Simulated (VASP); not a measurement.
**TaTe: single point with PBEsol+D4**

TaTe:

```
Ta Te
1.0
     3.36041    0.00000    0.00000
     0.00000    3.36041    0.00000
     0.00000    0.00000    3.36041
Ta Te
1 1
Direct
  0.00000 0.00000 0.00000
  0.50000 0.50000 0.50000
```

```yaml
Program: VASP 6.6.1
Task: single point
Functional: PBEsol
Dispersion: D4
Potentials_or_basis: VASP PAW PBE potentials, release 64 (Ta_pv, Te)
Cutoff: 500 eV
k_mesh: 7 × 7 × 7
Occupations: fermi-dirac, width 0.05 eV
Spin: no spin polarisation
Dipole_correction: no
Further_INCAR_settings: ALGO = Normal; EDIFF = 1e-06; NBANDS = 16
```

| Item | Value |
| --- | --- |
| Pressure | 0.2 GPa |
| Dispersion energy per atom | -0.308 eV |

Levels at points of the mesh, in eV from the Fermi level:
```csv
k point,band 6,band 7,band 8,band 9,band 10,band 11
"(0.00, 0.00, 0.00)",-3.12,-1.49,-1.49,-1.49,1.41,1.41
```

Wall time 10 s on 1 thread of AMD EPYC 9R14 (Zen 4) (shared host), peak memory 0.13 GiB.

Caveat: the PAW data sets were made with another functional, which shifts forces and pressure a little; spin-orbit coupling is left out, which moves the levels of the heavy elements; pairwise dispersion overbinds metals, which lowers pressure and volume.
